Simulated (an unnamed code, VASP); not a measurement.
# Two plane-wave programs on GaSb3

Contents of INCAR:

```
SYSTEM = GaSb3
  PREC = Accurate
  ENCUT = 520
  EDIFF = 1E-6
  ISMEAR = 0
  SIGMA = 0.15
  LREAL = .FALSE.
  LASPH = .TRUE.
  NELM = 60
  ALGO = Normal
  ISIF = 2
  LWAVE = .FALSE.
  LCHARG = .TRUE.
  LELF = .TRUE.
  LVHAR = .TRUE.
  NBANDS = 22
```

The input KPOINTS:

```
regular mesh
0
G
  10 10 10
  0 0 0
```

Contents of POSCAR:

```
GaSb3
1.0
    0.0000000000      3.7494110277      3.6504265766
    3.7494110277      0.0000000000      3.6504265766
    3.7494110277      3.7494110277      0.0000000000
Ga Sb
1 3
Direct
    0.0000000000      0.0000000000      0.0000000000
    0.2500000000      0.2500000000      0.2500000000
    0.7500000000      0.7500000000      0.7500000000
    0.5000000000      0.5000000000      0.5000000000
```

Input for the unnamed code:

```yaml
crystal:
  lattice:
    - [0.0, 3.7494110277, 3.6504265766]
    - [3.7494110277, 0.0, 3.6504265766]
    - [3.7494110277, 3.7494110277, 0.0]
  atoms:
    - { symbol: Ga, position: [0.0, 0.0, 0.0] }
    - { symbol: Sb, position: [0.25, 0.25, 0.25] }
    - { symbol: Sb, position: [0.75, 0.75, 0.75] }
    - { symbol: Sb, position: [0.5, 0.5, 0.5] }
basis:
  ecutwfc: 420
kpoints:
  mp_grid: { grid: [10, 10, 10] }
hamiltonian:
  xc: lda
  pseudopotentials: { kind: paw, paw: { folder: soft_1 } }
scf:
  occupations: { method: gaussian, width: 0.15 }
output:
  forces: true
  stress: true
  eigenvalues: true
```

Alike in both runs: task single point; functional LDA; k mesh 10 × 10 × 10; occupations gaussian, width 0.15 eV; no spin polarisation.

|  | VASP | unnamed code |
| --- | --- | --- |
| version | VASP 6.6.1 | unnamed code |
| potentials or method | VASP PAW LDA potentials, release 64 (Ga_d, Sb), cutoff 520 eV | scalar-relativistic, plane waves, PAW |
| valence electrons in the cell | 28 | 58 |

The unnamed code gave:

| Item | Value |
| --- | --- |
| gap on the k mesh at the Fermi level (eV) | none |
| pressure (GPa) | -4.2 |
| traceless stress, the component that is largest in VASP (GPa) | 0.42 |

Estimate VASP's values.

gap on the k mesh at the Fermi level (eV): none; pressure (GPa): -4.2; traceless stress, the component that is largest in VASP (GPa): 0.43.

LDA's correlation is that of Perdew and Zunger in VASP and of Perdew and Wang (1992) in the unnamed code. A gap of «none» marks a metal or a gap that the smearing closes. VASP's potentials hold 28 valence electrons a cell and the unnamed code's 58, so a difference there can come from the potentials and not from the codes.

Spin-orbit coupling is off throughout.

Run times:

|  | unnamed code | VASP |
| --- | --- | --- |
| wall time | 18 s | not given |
| run on | 2 threads | 1 core |
| processor | Arm Neoverse N1 | Intel Xeon 6975P-C |
| launch command | `dft run input.yaml --threads 2 --pin off --max-ram 4096MiB --backend cpu --events-out ev --progress --plain --runs-dir out` | `mpirun -np 1 vasp_std > vasp.out` |

Each run was timed once on a shared host, so it is rough. A time includes anything else that the run computed. The unnamed code was a development build.
